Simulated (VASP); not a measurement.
# N (P6_3/mmc) in VASP: notebook

Runs on N. Level: PBE+D3(BJ). Tasks: single point, relaxation of shape and atoms at fixed volume.

Program: VASP 6.6.1. These are calculated values, not measurements. Logs are shortened: lines on timing, memory, paths and dates and some standing lists are left out, and cuts for length are marked.

**1. The cell of the first run**

It takes space group P6_3/mmc (No. 194, hexagonal). Conventional cell: a = 3.875 Å, b = 3.875 Å, c = 7.655 Å, α = 90.00°, β = 90.00°, γ = 120.00°. Within 1.5 Å of N (site symmetry 3m) lie 1 N at 1.10 Å.

**2. Single point, PBE+D3(BJ) (24.88 Å³/atom)**

INCAR reads:

```
SYSTEM = N
ALGO = Normal
EDIFF = 1E-7
ENCUT = 520
GGA = PE
ISIF = 2
ISMEAR = 0
IVDW = 12
LASPH = .TRUE.
LCHARG = .FALSE.
LREAL = .FALSE.
LWAVE = .FALSE.
NBANDS = 18
NELM = 100
PREC = Accurate
SIGMA = 0.02
```

KPOINTS reads:

```
k-points
0
G
  9 9 4
  0 0 0
```

POSCAR reads:

```
N
1.0
    3.8748334879      0.0000000000      0.0000000000
   -1.9374167439      3.3557042360      0.0000000000
    0.0000000000      0.0000000000      7.6546433410
N
4
Direct
    0.3333333333      0.6666666667      0.3219982518
    0.3333333333      0.6666666667      0.1780017482
    0.6666666667      0.3333333333      0.8219982518
    0.6666666667      0.3333333333      0.6780017482
```

Potentials or basis: VASP PAW PBE potentials, release 64 (N).

The run is started by

```
> cat potpaw_PBE.64/N/POTCAR > POTCAR
> mpirun -np 1 vasp_std > vasp.out
```

OUTCAR:

```text
SYSTEM = N
   EDIFF = 1E-7
   ENCUT = 520
   GGA = PE
   ISIF = 2
   ISMEAR = 0
   IVDW = 12
   LASPH = .TRUE.
   LREAL = .FALSE.
   NELM = 100
   PREC = Accurate
 IVDW          = 12

 ion  position               nearest neighbor table
   1  0.333  0.667  0.322-   2 1.10
   2  0.333  0.667  0.178-   1 1.10
   3  0.667  0.333  0.822-   4 1.10
   4  0.667  0.333  0.678-   3 1.10

  LATTYP: Found a hexagonal cell.
 ALAT       =     3.8748334879
 C/A-ratio  =     1.9754767179

  Lattice vectors:

 A1 = (   3.8748334879,   0.0000000000,   0.0000000000)
 A2 = (  -1.9374167439,   3.3557042360,   0.0000000000)
 A3 = (   0.0000000000,   0.0000000000,   7.6546433410)

Analysis of symmetry for initial positions (statically):
=====================================================================
 Subroutine PRICEL returns:
 Original cell was already a primitive cell.

 Routine SETGRP: Setting up the symmetry group for a
 hexagonal supercell.

 Subroutine GETGRP returns: Found 24 space group operations
 (whereof 12 operations were pure point group operations)
 out of a pool of 24 trial point group operations.

The static configuration has the point symmetry D_3d.
 The point group associated with its full space group is D_6h.

Analysis of symmetry for dynamics (positions and initial velocities):
=====================================================================
 Subroutine PRICEL returns:
 Original cell was already a primitive cell.

 Routine SETGRP: Setting up the symmetry group for a
 hexagonal supercell.

 Subroutine GETGRP returns: Found 24 space group operations
 (whereof 12 operations were pure point group operations)
 out of a pool of 24 trial point group operations.

The dynamic configuration has the point symmetry D_3d.
 The point group associated with its full space group is D_6h.

 Subroutine INISYM returns: Found 24 space group operations
 (whereof 12 operations are pure point group operations),
 and found     1 'primitive' translations

----------------------------------------------------------------------------------------

                                     Primitive cell

  volume of cell :      99.5318

  direct lattice vectors                    reciprocal lattice vectors
     3.874833488  0.000000000  0.000000000     0.258075606  0.149000021  0.000000000
[... 90 lines left out ...]
   EDIFF  = 0.1E-06   stopping-criterion for ELM
   LREAL  =      F    real-space projection
   EDIFFG = 0.1E-05   stopping-criterion for IOM
   NSW    =      0    number of steps for IOM
   IBRION =     -1    ionic relax: 0-MD 1-quasi-New 2-CG
   NFREE  =      0    steps in history (QN), initial steepest desc. (CG)
   ISIF   =      2    stress and relaxation
   ISYM   =      2    0-nonsym 1-usesym 2-fastsym
   POTIM  = 0.5000    time-step for ionic-motion
   TEBEG  =    0.0;   TEEND  =   0.0 temperature during run
   PSTRESS=    0.0 pullay stress
   NELECT =      20.0000    total number of electrons
   NUPDOWN=      -1.0000    fix difference up-down
   EMIN   =  10.00;   EMAX   =-10.00  energy-range for DOS
   EFERMI =   0.00;   METHOD = LEGACY
   ISMEAR =     0;   SIGMA  =   0.02  broadening in eV -4-tet -1-fermi 0-gaus
   EFERMI_NEDOS =   21; number of points for ismear=-14 and -15
   IALGO  =     38    algorithm
   IMIX   =      4    mixing-type and parameters
     AMIX     =   0.40;   BMIX     =  1.00
     AMIX_MAG =   1.60;   BMIX_MAG =  1.00
  volume/ion in A,a.u.               =      24.88       167.92
  Fermi-wavevector in a.u.,A,eV,Ry     =   0.958880  1.812020 12.509889  0.919451
  Thomas-Fermi vector in A             =   2.088027
   LORBIT       =      0    0 simple, 1 ext, 2 COOP (PROOUT), +10 PAW based schemes
   GGA     = PE    functional components
   LHFCALC =     F    Hartree Fock is set to
   AEXX    =    0.0000 exact exchange contribution
   IVDW    =    12    specifies the selected vdW correction
   LEPSILON=     F    determine dielectric tensor
   LRPA    =     F    only Hartree local field effects (RPA)
 non-spin polarized calculation
 Gauss-broadening in eV      SIGMA  =   0.02
  energy-cutoff  :      520.00
  volume of cell :       99.53
 maximum number of plane-waves:      2700
 NGX is ok and might be reduce to    30

 number of electron      19.9999996 magnetization

 Free energy of the ion-electron system (eV)
  ---------------------------------------------------
  ext. energy  EPLUGINS =         0.00000000
  ---------------------------------------------------
  free energy    TOTEN  =       -33.29782958 eV

  energy without entropy =      -33.29782958  energy(sigma->0) =      -33.29782958

 E-fermi :  -6.6368     XC(G=0):  -6.0944

 val. band max:       -6.7436026657   @ k =   0.1111   0.1111   0.0000
 cond. band min:       0.4732321938   @ k =   0.4444   0.1111   0.0000
 fundamental gap:      7.2168348594
 Fermi energy:        -6.6367749606

 k-point     1 :       0.0000    0.0000    0.0000
  band No.  band energies     occupation
      1     -25.2409      2.00000
      2     -25.2264      2.00000
      3     -10.7098      2.00000
      4     -10.1046      2.00000
      5      -8.2942      2.00000
      6      -8.2942      2.00000
[... 481 lines left out ...]
      5      -8.6397      2.00000
      6      -8.5927      2.00000
[... 10 lines left out ...]
     17       6.5484      0.00000
     18       7.2541      0.00000

 [... further k-points ...]

------------------------ aborting loop because EDIFF is reached ----------------------------------------

 Edisp (eV)   -0.18957

 E8    (eV) :    -0.0438

  FORCE on cell =-STRESS in cart. coord.  units (eV):
  Direction    XX          YY          ZZ          XY          YZ          ZX
  --------------------------------------------------------------------------------------
  -------------------------------------------------------------------------------------
  Total      -0.18496    -0.18496     3.56728    -0.00000     0.00000    -0.00000
  in kB      -2.97736    -2.97736    57.42307    -0.00000     0.00000    -0.00000
  external pressure =       17.16 kB  Pullay stress =        0.00 kB

 VOLUME and BASIS-vectors are now :
 -----------------------------------------------------------------------------
  energy-cutoff  :      520.00
  volume of cell :       99.53
      direct lattice vectors                 reciprocal lattice vectors
     3.874833488  0.000000000  0.000000000     0.258075606  0.149000021  0.000000000
    -1.937416744  3.355704236  0.000000000     0.000000000  0.298000041  0.000000000
     0.000000000  0.000000000  7.654643341     0.000000000  0.000000000  0.130639660

 POSITION                                       TOTAL-FORCE (eV/Angst)
 -----------------------------------------------------------------------------------
     -0.00000      2.23714      2.46478         0.000000      0.000000      1.739142
     -0.00000      2.23714      1.36254        -0.000000      0.000000     -1.739142
      1.93742      1.11857      6.29210         0.000000     -0.000000      1.739142
      1.93742      1.11857      5.18986        -0.000000     -0.000000     -1.739142
 -----------------------------------------------------------------------------------
    total drift:                               -0.000000      0.000000      0.000000

  FREE ENERGIE OF THE ION-ELECTRON SYSTEM (eV)
  ---------------------------------------------------
  free  energy   TOTEN  =       -33.4874007542 eV

  energy  without entropy=      -33.4874007542  energy(sigma->0) =      -33.48740075
```

OSZICAR:

```text
N       E                     dE             d eps       ncg     rms          rms(c)
DAV:   1     0.117585718426E+03    0.11759E+03   -0.92661E+03  1296   0.930E+02
DAV:   2    -0.243710300547E+02   -0.14196E+03   -0.13703E+03  1676   0.223E+02
DAV:   3    -0.349458178858E+02   -0.10575E+02   -0.10506E+02  1536   0.687E+01
DAV:   4    -0.350374592144E+02   -0.91641E-01   -0.91571E-01  1450   0.793E+00
DAV:   5    -0.350382775057E+02   -0.81829E-03   -0.81826E-03  1430   0.672E-01    0.113E+01
DAV:   6    -0.336311921688E+02    0.14071E+01   -0.16601E+00  1390   0.853E+00    0.649E+00
DAV:   7    -0.333082688460E+02    0.32292E+00   -0.11548E+00  1574   0.713E+00    0.173E+00
DAV:   8    -0.332981368954E+02    0.10132E-01   -0.89671E-02  1328   0.217E+00    0.252E-01
DAV:   9    -0.332977575946E+02    0.37930E-03   -0.32063E-03  1340   0.401E-01    0.114E-01
DAV:  10    -0.332978175493E+02   -0.59955E-04   -0.23033E-04  1340   0.136E-01    0.396E-02
DAV:  11    -0.332978270361E+02   -0.94868E-05   -0.16503E-05  1396   0.363E-02    0.606E-03
DAV:  12    -0.332978307085E+02   -0.36723E-05   -0.44645E-06  1330   0.175E-02    0.922E-03
DAV:  13    -0.332978296348E+02    0.10736E-05   -0.46650E-07  1430   0.582E-03    0.152E-03
DAV:  14    -0.332978295811E+02    0.53714E-07   -0.12389E-07  1016   0.241E-03
   1 F= -.33487401E+02 E0= -.33487401E+02  d E =-.159328E-15
```

Run time: 1.9 min. Hardware: 1 thread of Intel Xeon 8259CL, shared host; peak memory 0.23 GiB.

What came out:

```yaml
Free_energy: -33.4874 eV
Pressure: 1.7 GPa
Largest_force: 1.739 eV/Å
Band_gap_on_the_k_mesh: 7.22 eV (least direct gap 7.29 eV)
Dispersion_energy_per_atom: -0.047 eV
```

Forces in eV/Å, atoms in the order of the input:
```
N    0.000  0.000  1.739
N    0.000  0.000 -1.739
N    0.000  0.000  1.739
N    0.000  0.000 -1.739
```

Caveat: the standard files for N, O and F lose accuracy on very short bonds; the stress differs along the axes, from -0 to 6 GPa; forces of over 1 eV/Å act on the atoms, so gaps and moduli don't describe the material at rest.

(Part 1 of 3 ends here.)
